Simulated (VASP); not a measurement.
# GaAs (F-43m) in VASP: further runs

GaAs is run at these levels: PBE; tasks: single point.

Program: VASP 6.6.1. These are calculated values, not measurements. Logs are shortened: lines on timing, memory, paths and dates and some standing lists are left out, and cuts for length are marked.

**Experimental background.**

“Evidence of valence band perturbations in GaAsN/GaAs(001): A combined variable-angle spectroscopic ellipsometry and modulated photoreflectance investigation”, 2008, arxiv:0805.2212 reports, for a bulk crystal of GaAs at 300 K: band gap 1.412 ± 0.01 eV (direct).

The runs below are set against these values where they give the same quantity.

## (1) The cell of the first run

The structure is cubic, space group F-43m (No. 216). The conventional cell has a = 5.630 Å, b = 5.630 Å, c = 5.630 Å, α = 90.00°, β = 90.00°, γ = 90.00°. Within 3.2 Å of Ga (site symmetry -43m) lie 4 As at 2.44 Å. As (site symmetry -43m) has 4 Ga at 2.44 Å within 3.2 Å.

## (2) Single point, PBE (22.31 Å³/atom)

INCAR reads:

```
  PREC = Accurate
  ENCUT = 500
  EDIFF = 1E-6
  ISMEAR = 0
  SIGMA = 0.02
  LREAL = False
  LASPH = True
  NELM = 120
  ALGO = Normal
  ISIF = 2
  LWAVE = False
  LCHARG = False
  GGA = PE
  NBANDS = 16
  GGA_COMPAT = False
```

KPOINTS reads:

```
Automatic mesh
0
Gamma
  12 12 12
```

POSCAR reads:

```
GaAs
1.0
    0.0000000000      2.8150478460      2.8150478460
    2.8150478460      0.0000000000      2.8150478460
    2.8150478460      2.8150478460      0.0000000000
Ga As
1 1
Direct
    0.0000000000      0.0000000000      0.0000000000
    0.2500000000      0.2500000000      0.2500000000
```

Potentials or basis: VASP PAW PBE potentials, release 64 (Ga_d, As).

Started as:

```console
$ cat potpaw_PBE.64/Ga_d/POTCAR potpaw_PBE.64/As/POTCAR > POTCAR
$ mpirun -np 1 vasp_std > vasp.out
```

OUTCAR:

```text
PREC = Accurate
   ENCUT = 500
   EDIFF = 1E-6
   ISMEAR = 0
   LREAL = False
   LASPH = True
   NELM = 120
   ISIF = 2
   GGA = PE

 ion  position               nearest neighbor table
   1  0.000  0.000  0.000-   2 2.44   2 2.44   2 2.44   2 2.44
   2  0.250  0.250  0.250-   1 2.44   1 2.44   1 2.44   1 2.44

  LATTYP: Found a face centered cubic cell.
 ALAT       =     5.6300956920

  Lattice vectors:

 A1 = (   0.0000000000,   2.8150478460,   2.8150478460)
 A2 = (   2.8150478460,   0.0000000000,   2.8150478460)
 A3 = (   2.8150478460,   2.8150478460,   0.0000000000)

Analysis of symmetry for initial positions (statically):
=====================================================================
 Subroutine PRICEL returns:
 Original cell was already a primitive cell.

 Routine SETGRP: Setting up the symmetry group for a
 face centered cubic supercell.

 Subroutine GETGRP returns: Found 24 space group operations
 (whereof 24 operations were pure point group operations)
 out of a pool of 48 trial point group operations.

The static configuration has the point symmetry T_d .

Analysis of symmetry for dynamics (positions and initial velocities):
=====================================================================
 Subroutine PRICEL returns:
 Original cell was already a primitive cell.

 Routine SETGRP: Setting up the symmetry group for a
 face centered cubic supercell.

 Subroutine GETGRP returns: Found 24 space group operations
 (whereof 24 operations were pure point group operations)
 out of a pool of 48 trial point group operations.

The dynamic configuration has the point symmetry T_d .

 Subroutine INISYM returns: Found 24 space group operations
 (whereof 24 operations are pure point group operations),
 and found     1 'primitive' translations

----------------------------------------------------------------------------------------

                                     Primitive cell

  volume of cell :      44.6157

  direct lattice vectors                    reciprocal lattice vectors
     0.000000000  2.815047846  2.815047846    -0.177616875  0.177616875  0.177616875
     2.815047846  0.000000000  2.815047846     0.177616875 -0.177616875  0.177616875
     2.815047846  2.815047846  0.000000000     0.177616875  0.177616875 -0.177616875

  length of vectors
     3.981078843  3.981078843  3.981078843     0.307641451  0.307641451  0.307641451

  position of ions in fractional coordinates (direct lattice)
     0.000000000  0.000000000  0.000000000
     0.250000000  0.250000000  0.250000000
[... 72 lines left out ...]
   LNONCOLLINEAR =      F non collinear calculations
   LSORBIT =      F    spin-orbit coupling
   LASPH  =      T    aspherical Exc in radial PAW
   ENCUT  =  500.0 eV  36.75 Ry    6.06 a.u.   7.26  7.26  7.26*2*pi/ulx,y,z
   NELM   =    120;   NELMIN=  2; NELMDL= -5     # of ELM steps
   EDIFF  = 0.1E-05   stopping-criterion for ELM
   LREAL  =      F    real-space projection
   EDIFFG = 0.1E-04   stopping-criterion for IOM
   NSW    =      0    number of steps for IOM
   IBRION =     -1    ionic relax: 0-MD 1-quasi-New 2-CG
   NFREE  =      0    steps in history (QN), initial steepest desc. (CG)
   ISIF   =      2    stress and relaxation
   ISYM   =      2    0-nonsym 1-usesym 2-fastsym
   POTIM  = 0.5000    time-step for ionic-motion
   TEBEG  =    0.0;   TEEND  =   0.0 temperature during run
   PSTRESS=    0.0 pullay stress
   NELECT =      18.0000    total number of electrons
   NUPDOWN=      -1.0000    fix difference up-down
   EMIN   =  10.00;   EMAX   =-10.00  energy-range for DOS
   EFERMI =   0.00;   METHOD = LEGACY
   ISMEAR =     0;   SIGMA  =   0.02  broadening in eV -4-tet -1-fermi 0-gaus
   EFERMI_NEDOS =   21; number of points for ismear=-14 and -15
   IALGO  =     38    algorithm
   IMIX   =      4    mixing-type and parameters
     AMIX     =   0.40;   BMIX     =  1.00
     AMIX_MAG =   1.60;   BMIX_MAG =  1.00
  volume/ion in A,a.u.               =      22.31       150.54
  Fermi-wavevector in a.u.,A,eV,Ry     =   1.209678  2.285961 19.909699  1.463322
  Thomas-Fermi vector in A             =   2.345248
   LORBIT       =      0    0 simple, 1 ext, 2 COOP (PROOUT), +10 PAW based schemes
   GGA     = PE    functional components
   LHFCALC =     F    Hartree Fock is set to
   AEXX    =    0.0000 exact exchange contribution
   IVDW    =     0    specifies the selected vdW correction
   LEPSILON=     F    determine dielectric tensor
   LRPA    =     F    only Hartree local field effects (RPA)
 non-spin polarized calculation
 Gauss-broadening in eV      SIGMA  =   0.02
  energy-cutoff  :      500.00
  volume of cell :       44.62
 maximum number of plane-waves:      1158
 NGX is ok and might be reduce to    30

 number of electron      18.0000005 magnetization

 Free energy of the ion-electron system (eV)
  ---------------------------------------------------
  ext. energy  EPLUGINS =         0.00000000
  ---------------------------------------------------
  free energy    TOTEN  =        -8.23768131 eV

  energy without entropy =       -8.23768131  energy(sigma->0) =       -8.23768131

 E-fermi :   4.1976     XC(G=0):  -9.6452

 val. band max:        4.0494153576   @ k =   0.0000   0.0000   0.0000
 cond. band min:       4.6652652272   @ k =   0.0000   0.0000   0.0000
 fundamental gap:      0.6158498696
 Fermi energy:         4.1975792453

 k-point     1 :       0.0000    0.0000    0.0000
  band No.  band energies     occupation
      1     -10.7794      2.00000
      2     -10.7794      2.00000
      3     -10.7794      2.00000
      4     -10.6970      2.00000
      5     -10.6970      2.00000
      6      -8.7671      2.00000
[... 433 lines left out ...]
      3     -10.7516      2.00000
      4     -10.6979      2.00000
      5     -10.6942      2.00000
      6      -6.7711      2.00000
[... 8 lines left out ...]
     15      14.4642      0.00000
     16      15.2241      0.00000

 [... further k-points ...]
[... 5 lines left out ...]
  --------------------------------------------------------------------------------------
  -------------------------------------------------------------------------------------
  Total        1.2392902      1.2392902      1.2392902     -0.0000000     -0.0000000      0.0000000
  in kB       44.5037146     44.5037146     44.5037146     -0.0000000     -0.0000000      0.0000000
  external PRESSURE =      44.5037146 kB  Pullay stress =       0.0000000 kB

 VOLUME and BASIS-vectors are now :
 -----------------------------------------------------------------------------
  energy-cutoff  :      500.00
  volume of cell :       44.62
      direct lattice vectors                 reciprocal lattice vectors
     0.000000000  2.815047846  2.815047846    -0.177616875  0.177616875  0.177616875
     2.815047846  0.000000000  2.815047846     0.177616875 -0.177616875  0.177616875
     2.815047846  2.815047846  0.000000000     0.177616875  0.177616875 -0.177616875

 POSITION                                       TOTAL-FORCE (eV/Angst)
 -----------------------------------------------------------------------------------
      0.00000      0.00000      0.00000         0.000000      0.000000      0.000000
      1.40752      1.40752      1.40752        -0.000000     -0.000000     -0.000000
 -----------------------------------------------------------------------------------
    total drift:                               -0.000000     -0.000000     -0.000000

  FREE ENERGIE OF THE ION-ELECTRON SYSTEM (eV)
  ---------------------------------------------------
  free  energy   TOTEN  =        -8.2376813128 eV

  energy  without entropy=       -8.2376813128  energy(sigma->0) =       -8.23768131
```

stdout:

```text
POSCAR found type information on POSCAR GaAs
 POSCAR found :  2 types and       2 ions
 scaLAPACK will be used
 LDA part: xc-table for (Slater+PW92), standard interpolation
 POSCAR, INCAR and KPOINTS ok, starting setup
 FFT: planning ... GRIDC
 FFT: planning ... GRID_SOFT
 FFT: planning ... GRID
 WAVECAR not read
 entering main loop
```

Run time: 59 s. Hardware: 1 thread of Intel Xeon 8481C, shared host; peak memory 0.2 GiB.

What came out:

* Free energy: -8.2377 eV
* Pressure: 4.5 GPa
* Band gap on the k mesh: 0.62 eV

Levels at points of the mesh, in eV from the valence-band top:
```
           k point  band 6  band 7  band 8  band 9  band 10  band 11  band 12  band 13
(0.00, 0.00, 0.00)  -12.82    0.00    0.00    0.00     0.62     3.73     3.73     3.73
(0.50, 0.00, 0.00)  -11.01   -6.71   -1.16   -1.16     1.04     4.64     4.64     7.77
(0.50, 0.50, 0.00)  -10.26   -6.88   -2.72   -2.72     1.44     1.65    10.27    10.27
```

Caveat: the cell stands under pressure; semilocal functionals underestimate gaps, and a narrow one can read as zero. A k mesh can miss the band edges.

## (3) Single point, PBE (21.60 Å³/atom)

This run uses another cell than the first one, of 21.60 Å³/atom.

INCAR reads:

```
SYSTEM = GaAs
PREC = Accurate
ENCUT = 500
EDIFF = 1E-6
ISMEAR = 0
SIGMA = 0.02
LREAL = .False.
LASPH = .True.
NELM = 120
ALGO = Normal
ISIF = 2
LWAVE = .False.
LCHARG = .True.
GGA = PE
LELF = .True.
LVHAR = .True.
NBANDS = 16
GGA_COMPAT = .False.
```

KPOINTS reads:

```
regular mesh
0
Gamma
  12 12 12
  0 0 0
```

POSCAR reads:

```
GaAs
1.0
    0.0000000000      2.7847761682      2.7847761682
    2.7847761682      0.0000000000      2.7847761682
    2.7847761682      2.7847761682      0.0000000000
Ga As
1 1
Direct
    0.0000000000      0.0000000000      0.0000000000
    0.2500000000      0.2500000000      0.2500000000
```

Potentials or basis: VASP PAW PBE potentials, release 64 (Ga_d, As).

Started as:

```console
$ cat potpaw_PBE.64/Ga_d/POTCAR potpaw_PBE.64/As/POTCAR > POTCAR
$ mpirun -np 1 vasp_std > vasp.out
```

It took 39 s on 1 thread of Intel Xeon 8481C, shared host; peak memory 0.2 GiB.

Results (log left out):

```
Free energy            : -8.1857 eV
Pressure               : 7.3 GPa
Band gap on the k mesh : 0.87 eV
```

Levels at points of the mesh, in eV from the valence-band top:
```csv
k point,band 7,band 8,band 9,band 10,band 11,band 12
"(0.00, 0.00, 0.00)",0.00,0.00,0.00,0.87,3.74,3.74
"(0.50, 0.00, 0.00)",-6.89,-1.21,-1.21,1.13,4.65,4.65
"(0.50, 0.50, 0.00)",-7.03,-2.84,-2.84,1.37,1.62,10.53
```

Caveat: the cell stands under pressure. A k mesh can miss the band edges.

(Part 1 of 2 ends here.)

The gap in the log of VASP goes by the Fermi energy; the results here count the filled bands.